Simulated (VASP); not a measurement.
Input of a VASP 6.6.1 run:

Contents of INCAR:

```
SYSTEM = Mg3SnO4
  ALGO = Normal
  EDIFF = 1E-7
  EDIFFG = -0.08
  ENCUT = 600
  GGA = PE
  GGA_COMPAT = .FALSE.
  IBRION = 2
  ISIF = 3
  ISMEAR = 0
  LASPH = .TRUE.
  LCHARG = .FALSE.
  LREAL = .FALSE.
  LWAVE = .FALSE.
  NELM = 120
  NELMIN = 4
  NSW = 36
  PREC = Accurate
  SIGMA = 0.15
```

KPOINTS

```
k-points
0
G
  3 3 3
  0 0 0
```

Contents of POSCAR:

```
Mg3SnO4
1.0
    4.8427583200      0.0000000000      0.0000000000
    0.0000000000      4.8427583200      0.0000000000
    0.0000000000      0.0000000000      4.8427583200
Mg Sn O
3 1 4
Direct
    0.5000000000      0.0000000000      0.0000000000
    0.0000000000      0.5000000000      0.0000000000
    0.0000000000      0.0000000000      0.5000000000
    0.5000000000      0.5000000000      0.5000000000
    0.0000000000      0.5000000000      0.5000000000
    0.5000000000      0.0000000000      0.5000000000
    0.5000000000      0.5000000000      0.0000000000
    0.0000000000      0.0000000000      0.0000000000
```

Potentials or basis: VASP PAW PBE potentials, release 64 (Mg, Sn_d, O).

Run with:

```bash
$ cat potpaw_PBE.64/Mg/POTCAR potpaw_PBE.64/Sn_d/POTCAR potpaw_PBE.64/O/POTCAR > POTCAR
$ mpirun -np 1 vasp_std > vasp.out
```

(1) What does it give for the relaxed cell?

(2) Estimate the relaxed volume.

(3) Estimate the space group after relaxing (to 0.1 Å).

## Answers

(1) a = 4.570 Å, b = 4.570 Å, c = 4.570 Å, α = 90.00°, β = 90.00°, γ = 90.00°.

(2) 11.93 Å³/atom.

(3) Pm-3m (No. 221).

Caveat: the k points lie up to 0.46 Å⁻¹ apart in the final cell; the volume moved by over 15 % at a fixed basis, so the end points are rough.

Cost: the PBE cell relaxation behind this (8 atoms in its input) took 78 s (wall time) on one MPI rank of Intel Xeon 8481C. The host was shared, so the time is rough.
